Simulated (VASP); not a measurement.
Set up this calculation in VASP 6.6.1, as the native input.

```yaml
Task: single point
Functional: PBE
Potentials_or_basis: VASP PAW PBE potentials, release 64 (B, N)
Cutoff: 600 eV
k_mesh: 6 × 6 × 6, shifted
Occupations: gaussian, width 0.05 eV
Spin: no spin polarisation
Dipole_correction: no
Further_INCAR_settings: ALGO = Normal; EDIFF = 1e-06; NBANDS = 26
```

The structure of BN lies in POSCAR:

```
BN
1.0
    3.6246970237      0.0000000000      0.0000000000
    0.0000000000     -3.6246970237      0.0000000000
    0.0000000000      0.0000000000     -3.6246970237
B N
4 4
Direct
    0.0000000000      0.0000000000      0.0000000000
    0.5000000000      0.5000000000      0.0000000000
    0.5000000000      0.0000000000      0.5000000000
    0.0000000000      0.5000000000      0.5000000000
    0.7500000000      0.7293086154      0.7500000000
    0.2500000000      0.2500000000      0.7500000000
    0.2500000000      0.7500000000      0.2500000000
    0.7500000000      0.2500000000      0.2500000000
```

One way to write it, as run:

INCAR

```
SYSTEM = BN
  ALGO = Normal
  EDIFF = 1E-6
  ENCUT = 600
  GGA = PE
  GGA_COMPAT = .FALSE.
  ISIF = 2
  ISMEAR = 0
  LASPH = .TRUE.
  LCHARG = .FALSE.
  LREAL = .FALSE.
  LWAVE = .FALSE.
  NBANDS = 26
  NELM = 120
  PREC = Accurate
  SIGMA = 0.05
```

KPOINTS

```
Automatic mesh
0
Gamma
  6 6 6
  0.5 0.5 0.5
```

Potentials or basis: VASP PAW PBE potentials, release 64 (B, N).

The run is started by

```console
$ cat potpaw_PBE.64/B/POTCAR potpaw_PBE.64/N/POTCAR > POTCAR
$ mpirun -np 1 vasp_std > vasp.out
```

It gave:

The pressure is 0.5 GPa and the largest force is 2.623 eV/Å. The band gap on the k mesh is 4.98 eV.

Caveat: a shifted mesh leaves out Γ, where band edges can lie; forces of over 1 eV/Å act on the atoms, so gaps and moduli don't describe the material at rest.

It took 88 s on 1 thread of Intel(R) Xeon(R) Processor (Emerald Rapids), on a shared host, peak memory 0.18 GiB.
